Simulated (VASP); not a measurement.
# TiSi2: single point with PBEsol

Crystal: TiSi2.

```xyz
6
Lattice="1.7651 -6.7593 0.0000 1.7651 6.7593 0.0000 0.0000 0.0000 3.5652" Properties=species:S:1:pos:R:3 pbc="T T T"
Ti    1.7651   -5.3653    2.6739
Ti    1.7651    5.3653    0.8913
Si    1.7651   -0.7875    2.6739
Si    1.7651    0.7875    0.8913
Si    1.7651    3.3839    2.6739
Si    1.7651   -3.3839    0.8913
```

```yaml
Program: VASP 6.6.1
Task: single point
Functional: PBEsol
Potentials_or_basis: VASP PAW PBE potentials, release 64 (Ti_sv, Si)
Cutoff: 520 eV
k_mesh: 6 × 6 × 6
Occupations: gaussian, width 0.1 eV
Spin: no spin polarisation
Dipole_correction: no
Further_INCAR_settings: ALGO = Normal; EDIFF = 1e-06; NBANDS = 29
```

```
Pressure               : -2.1 GPa
Largest force          : 0.228 eV/Å
Band gap on the k mesh : zero (bands 20 and 21 overlap by 1.02 eV)
```

Forces in eV/Å, atoms in the order of the input:
```
Ti   0.000 -0.039  0.000
Ti   0.000  0.039  0.000
Si   0.000 -0.228  0.000
Si   0.000  0.228  0.000
Si   0.000  0.040  0.000
Si   0.000 -0.040  0.000
```

Stress tensor (GPa, compression positive):
```
-2.00  0.00  0.00
 0.00 -2.38  0.00
 0.00  0.00 -1.80
```

Levels at points of the mesh, in eV from the Fermi level:
| k point | band 18 | band 19 | band 20 | band 21 | band 22 | band 23 |
| --- | --- | --- | --- | --- | --- | --- |
| (0.00, 0.00, 0.00) | -2.08 | -2.06 | 0.48 | 0.73 | 0.83 | 0.89 |
| (0.50, 0.00, 0.00) | -1.46 | -0.68 | -0.56 | -0.54 | 1.18 | 1.49 |
| (0.50, 0.50, 0.00) | -1.93 | -1.19 | 0.40 | 0.65 | 0.75 | 0.93 |
| (0.00, 0.00, 0.50) | -1.64 | -0.03 | -0.03 | 0.85 | 0.85 | 1.49 |
| (0.50, 0.00, 0.50) | -3.21 | -2.44 | -2.44 | 1.75 | 1.75 | 1.87 |
| (0.50, 0.50, 0.50) | -2.03 | -0.87 | -0.87 | 0.47 | 0.47 | 1.67 |

Run time: 3.8 min on 1 thread of Intel(R) Xeon(R) Platinum 8559C (Emerald Rapids), with other jobs on the host, peak memory 0.31 GiB.

Caveat: the PAW data sets were made with another functional, which shifts forces and pressure a little.
